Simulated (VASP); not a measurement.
The system is GaBiSe4.

```
Ga Bi Se
1.0
     0.00000    4.27167    4.27167
     4.27167    0.00000    4.27167
     4.27167    4.27167    0.00000
Ga Bi Se
1 1 4
Direct
  0.75000 0.75000 0.75000
  0.50000 0.50000 0.50000
  0.09538 0.09538 0.09538
  0.09538 0.09538 0.71385
  0.09538 0.71385 0.09538
  0.71385 0.09538 0.09538
```

The cell was generated, and may not be a known phase.

| Quantity | Value |
| --- | --- |
| Program | VASP 6.6.1 |
| Task | relaxation of cell and atoms |
| Functional | PBE |
| Potentials or basis | VASP PAW PBE potentials, release 64 (Ga_d, Bi_d, Se) |
| Cutoff | 500 eV |
| k mesh | 3 × 3 × 3 |
| Occupations | gaussian, width 0.15 eV |
| Spin | no spin polarisation |

At the start: pressure 12.7 GPa; volume 25.98 Å³/atom.

Question: How do energy, volume and symmetry change on relaxing?

Answer: Over 15 steps the energy falls by 744.9 meV/atom and the volume is 23.94 Å³/atom (-7.9 %); space group F-43m (No. 216, to 0.1 Å) before and after.

Step by step:
| step | energy change (eV) | largest force (eV/Å) | pressure (GPa) | volume (Å³) |
| --- | --- | --- | --- | --- |
| 1 | 0.0000 | 8.2525 | 12.66 | 155.89 |
| 2 | -2.0653 | 0.0247 | -8.05 | 206.94 |
| 3 | -3.1825 | 0.6883 | -4.73 | 179.36 |
| 4 | -3.1868 | 0.7555 | -4.53 | 178.69 |
| 5 | -3.1886 | 0.8736 | -4.19 | 177.58 |
| 6 | -3.7296 | 1.0172 | -2.92 | 162.19 |
| 7 | -4.1706 | 0.9492 | 3.74 | 135.84 |
| 8 | -4.1820 | 1.0234 | 2.11 | 139.79 |
| 9 | -4.3912 | 0.2958 | 1.62 | 139.24 |
| 10 | -4.4230 | 0.1992 | 1.75 | 139.02 |
| 11 | -4.4241 | 0.2574 | 2.39 | 138.59 |
| 12 | -4.4380 | 0.0947 | 1.91 | 138.85 |
| 13 | -4.4397 | 0.0077 | 2.05 | 138.76 |
| 14 | -4.4561 | 0.0814 | -1.22 | 147.06 |
| 15 | -4.4697 | 0.0475 | 0.00 | 143.62 |

Final structure:
```yaml
crystal:
  lattice:
    - [0.00000, 4.15648, 4.15648]
    - [4.15648, 0.00000, 4.15648]
    - [4.15648, 4.15648, 0.00000]
  atoms:
    - { symbol: Ga, position: [0.75000, 0.75000, 0.75000] }
    - { symbol: Bi, position: [0.50000, 0.50000, 0.50000] }
    - { symbol: Se, position: [0.12911, 0.12911, 0.12911] }
    - { symbol: Se, position: [0.12911, 0.12911, 0.61267] }
    - { symbol: Se, position: [0.12911, 0.61267, 0.12911] }
    - { symbol: Se, position: [0.61267, 0.12911, 0.12911] }
```

Caveat: the k points lie up to 0.44 Å⁻¹ apart in the final cell, too coarse for converged energies and pressures of a metal; the relaxation stopped at a loose force limit of 0.08 eV/Å, so its end isn't a converged minimum.

Timing: the PBE cell relaxation behind this (6 atoms in its input) needed 8.8 min on one MPI rank of Intel Xeon 8481C. The command was `mpirun -np 1 vasp_std > vasp.out`. The host was shared with other jobs.
